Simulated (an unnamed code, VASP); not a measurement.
**Two plane-wave programs on In15GaO24**

```xyz
40
Lattice="-5.1125 5.1299 5.1334 5.1125 -5.1048 5.1084 5.1125 5.1048 -5.1084" Properties=species:S:1:pos:R:3 pbc="T T T"
In    2.5794    2.5402    2.5734
In   -2.5900    2.5394    2.5862
In    2.5794   -2.5277    2.5475
In    2.5225    2.5780   -2.5737
In    0.3434    0.0188    7.6814
In    2.5255    4.7695   -0.0072
In    7.6379    0.3479    0.0197
In    0.0048    2.5915    4.8013
In    0.0048    7.6557    0.3447
In    0.3493    5.1236    2.5730
In    4.7693    5.1111   -2.5480
In    2.5784    0.3371    5.1033
In   -2.5340    4.8053    5.1511
In    5.0898    2.5326    0.3752
In    5.0898   -2.5201    4.7457
Ga    4.7760    0.0063    2.5605
O     4.0857    1.4985    3.8547
O     6.2431    3.5676    3.9320
O    -1.0267    3.6439    6.3997
O     1.1306    1.5748    6.3223
O     3.9047    3.9905    1.5894
O     3.9047    6.2567    3.5566
O     6.2295   -1.0456    3.4721
O     6.2295    1.0581    1.6488
O     1.6004    3.9130    3.9912
O     3.5388    3.9225    6.2421
O     3.5388    6.3248   -1.0962
O     1.6004    6.3342    1.1547
O     1.1208    3.5313    1.1990
O    -1.1625    1.5923    1.2089
O     6.2333    1.5860   -1.1865
O     3.9500    3.5250   -1.1964
O     1.2063    1.1371    3.5492
O     1.2063   -1.1246    1.5717
O    -1.2080    6.2479    1.5847
O    -1.2080    3.9993    3.5612
O     3.5613    1.1539    1.2092
O     1.5850    1.2327   -1.1146
O     1.5850   -1.2202    6.2355
O     3.5613   -1.1414    3.9118
```

Alike in both runs: functional PBE; k mesh 2 × 2 × 2; no spin polarisation.

The unnamed code relaxed the structure, and its values are those at the end. VASP's run is a single point on that final structure, the one shown.

|  | VASP | unnamed code |
| --- | --- | --- |
| version | VASP 6.6.1 | unnamed code |
| potentials or method | VASP PAW PBE potentials, release 64 (In_d, Ga_d, O) | scalar-relativistic, plane waves, PAW |
| plane-wave cutoff (eV) | 520 | 420 |
| occupations | gaussian, width 0.01 eV | fixed |
| valence electrons in the cell | 352 | 352 |

```tsv
	VASP	unnamed code	unnamed code less VASP
gap on the k mesh at the Fermi level (eV)	0.92	0.93	+0.009
least direct gap on the mesh (eV)	0.92	0.93	+0.009
pressure (GPa)	0.4	0.0	-0.41
rms of the force components (eV/Å)	0.005	0.001	-0.0047
```

The k mesh is coarse, so the values compare programs but aren't converged.

How long it took:

|  | unnamed code | VASP |
| --- | --- | --- |
| wall time | 25 s | not given |
| run on | 8 threads | 1 core |
| processor | AMD EPYC 9R45 (Zen 5) | Intel Xeon Platinum 8259CL (Skylake/Cascade Lake) |
| launch command | `dft run input.yaml --threads 8 --pin off --max-ram 24576MiB --backend cpu --events-out ev --progress --plain --runs-dir out` | `mpirun -np 1 vasp_std > vasp.out` |

Each run was timed once on a host shared with other jobs, which can slow it. The unnamed code's time covers its whole relaxation, of 10 steps. The unnamed code was a development build.
